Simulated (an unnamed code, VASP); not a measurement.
# InSe: VASP beside the unnamed code

File INCAR:

```
PREC = Accurate ; ENCUT = 400
EDIFF = 1E-6 ; ISMEAR = 0
SIGMA = 0.05 ; LREAL = False
LASPH = True ; NELM = 200
ALGO = Normal ; ISIF = 2
LWAVE = False ; LCHARG = False
ISPIN = 2 ; MAGMOM = -1 4 -0.5 -1
LORBIT = 11 ; LDIPOL = True
IDIPOL = 3 ; DIPOL = 0.5 0.5 0.254
GGA = PE ; IVDW = 12
NBANDS = 31 ; GGA_COMPAT = False
NELMDL = -8
```

File KPOINTS:

```
regular mesh
0
Gamma
  9 9 1
```

POSCAR

```
InSe
1.0
    4.0270578077      0.0000000000      0.0000000000
   -2.0135289038      3.4875343640      0.0000000000
    0.0000000000      0.0000000000     28.2720974310
In Se
2 2
Direct
    0.0000000000      0.0000000000      0.3038549329
    0.0000000000      0.0000000000      0.2049877078
    0.3333333333      0.6666666667      0.3496751077
    0.3333333333      0.6666666667      0.1591675330
```

Input for the unnamed code:

```yaml
crystal:
  lattice:
    - [4.0270578077, 0.0, 0.0]
    - [-2.0135289038, 3.487534364, 0.0]
    - [0.0, 0.0, 28.272097431]
  atoms:
    - { symbol: In, position: [0.0, 0.0, 0.3038549329], spin: -1.0 }
    - { symbol: In, position: [0.0, 0.0, 0.2049877078], spin: 4.0 }
    - { symbol: Se, position: [0.3333333333, 0.6666666667, 0.3496751077], spin: -0.5 }
    - { symbol: Se, position: [0.3333333333, 0.6666666667, 0.159167533], spin: -1.0 }
kpoints:
  mp_grid: { grid: [9, 9, 1] }
hamiltonian:
  xc: pbe
  pseudopotentials: { kind: paw, paw: { folder: soft_1 } }
  dispersion: d3bj
scf:
  occupations: { method: gaussian, width: 0.05 }
output:
  forces: true
  eigenvalues: true
efield:
  axis: 3
  dipole_correction: true
  ramp_width: 0.04
magnetization:
  spin_polarized: true
```

Alike in both runs: task single point; functional PBE; dispersion D3(BJ); k mesh 9 × 9 × 1; occupations gaussian, width 0.05 eV; collinear spin.

|  | VASP | unnamed code |
| --- | --- | --- |
| version | VASP 6.6.1 | unnamed code |
| potentials or method | VASP PAW PBE potentials, release 64 (In_d, Se) | scalar-relativistic, plane waves, PAW |
| plane-wave cutoff (eV) | 400 | 420 |
| valence electrons in the cell | 38 | 58 |

```tsv
	VASP	unnamed code	unnamed code less VASP
gap on the k mesh at the Fermi level (eV)	1.62	1.63	+0.011
rms of the force components (eV/Å)	0.008	0.001	-0.0072
net moment per atom (μB)	0.00	0.00	0.000
```

Atom by atom the forces differ by 0.009 eV/Å (rms over components). VASP's potentials hold 38 valence electrons a cell and the unnamed code's 58, so a difference there can come from the potentials and not from the codes. The unnamed code's warnings: seeded moment not kept.

How long it took:

|  | VASP | unnamed code |
| --- | --- | --- |
| wall time | not given | 94 s |
| run on | 1 core | 1 thread |
| processor | Intel Xeon 8259CL | Arm Neoverse N1 |
| launch command | `mpirun -np 1 vasp_std > vasp.out` | `dft run input.yaml --threads 1 --pin off --max-ram 3072MiB --backend cpu --events-out ev --progress --plain --runs-dir out` |

Each time is that of a single run on a host shared with other jobs, which can slow it. A run may also have computed things that aren't shown. The unnamed code was a development build. These times show the scale of the cost.
